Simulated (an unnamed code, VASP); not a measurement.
## Two plane-wave programs on PbSe

```
Pb Se
1.0
     3.76696    0.00000    0.00000
     0.00000    3.76696    0.00000
     0.00000    0.00000    3.76696
Pb Se
1 1
Direct
  0.50000 0.50000 0.50000
  0.00000 0.00000 0.00000
```

Alike in both runs: functional r2SCAN; k mesh 14 × 14 × 14; occupations gaussian, width 0.1 eV; no spin polarisation.

The unnamed code relaxed the structure, and its values are those at the end. VASP's run is a single point on that final structure, the one shown.

|  | VASP | unnamed code |
| --- | --- | --- |
| version | VASP 6.6.1 | unnamed code |
| potentials or method | VASP PAW PBE potentials, release 64 (Pb_d, Se) | scalar-relativistic, plane waves, PAW |
| plane-wave cutoff (eV) | 520 | 500 |
| valence electrons in the cell | 20 | 30 |

|  | VASP | unnamed code | unnamed code less VASP |
| --- | --- | --- | --- |
| gap on the k mesh at the Fermi level (eV) | none | none | - |
| pressure (GPa) | 0.0 | 0.0 | -0.02 |

VASP's potentials were made for PBE, not for r2SCAN. A gap of «none» marks a metal or a gap that the smearing closes. With one functional, cell and mesh, what is left measures potentials, basis and numerics. VASP's potentials hold 20 valence electrons a cell and the unnamed code's 30, so a difference there can come from the potentials and not from the codes.

Spin-orbit coupling is off throughout.

How long it took:

- unnamed code: 62 s of wall time on 1 thread of an Arm Neoverse V1, started by `dft run input.yaml --threads 1 --pin off --max-ram 2560MiB --backend cpu --events-out ev --progress --plain --runs-dir out`.

Each run was timed once on a host shared with other jobs, which can slow it. The unnamed code's time covers its whole relaxation, of 3 steps. The unnamed code was a development build.
